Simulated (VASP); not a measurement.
Runs of VASP 6.6.1 on GaN. Symmetry: P6_3mc, No. 186, hexagonal system. The conventional cell has a = 3.183 Å, b = 3.183 Å, c = 5.184 Å, α = 90.00°, β = 90.00°, γ = 120.00°. Within 2.6 Å of Ga (site symmetry 3m) lie 4 N at 1.95 Å. N (site symmetry 3m) has 4 Ga at 1.95 Å within 2.6 Å. 

| k mesh | smearing | gap on the mesh (eV) | pressure (GPa) | largest force (eV/Å) |
| --- | --- | --- | --- | --- |
| 6 × 6 × 4 | gaussian 0.01 eV | 1.94 | 6.1 | - |
| 6 × 6 × 4 | fermi-dirac 0.5 eV | 1.94 | (a) | 0.01 |
| 5 × 5 × 5 | gaussian 0.01 eV | 1.94 | 6.1 | - |
| 4 × 4 × 4 | gaussian 0.01 eV | 1.93 | 6.1 | 0.01 |
| 6 × 6 × 4 | tetrahedron | 1.94 | 6.1 | - |

Alike in all rows: task single point; level PBE; potentials or basis VASP PAW PBE potentials, release 64 (Ga_d, N); no spin polarisation; cell as given; cutoff (eV) 600.

Problem. Fill in the values left out.

Solution. (a) 6.5.

Caveats: some runs use coarse meshes; the cell stands under pressure (at least some runs); so wide a smearing shifts energies and pressures (at least some runs).

A k mesh can miss the band edges, and the runs leave out spin-orbit coupling on Ga.

Timing: 5 timed runs behind this (PBE single point; inputs of 4 atoms) needed 12 to 50 s of wall time each (median 36 s), on one MPI rank of Intel Xeon (Emerald Rapids) or Intel Xeon 8481C. Launch command: `mpirun -np 1 vasp_std > vasp.out`. The hosts were shared, so the times are rough.
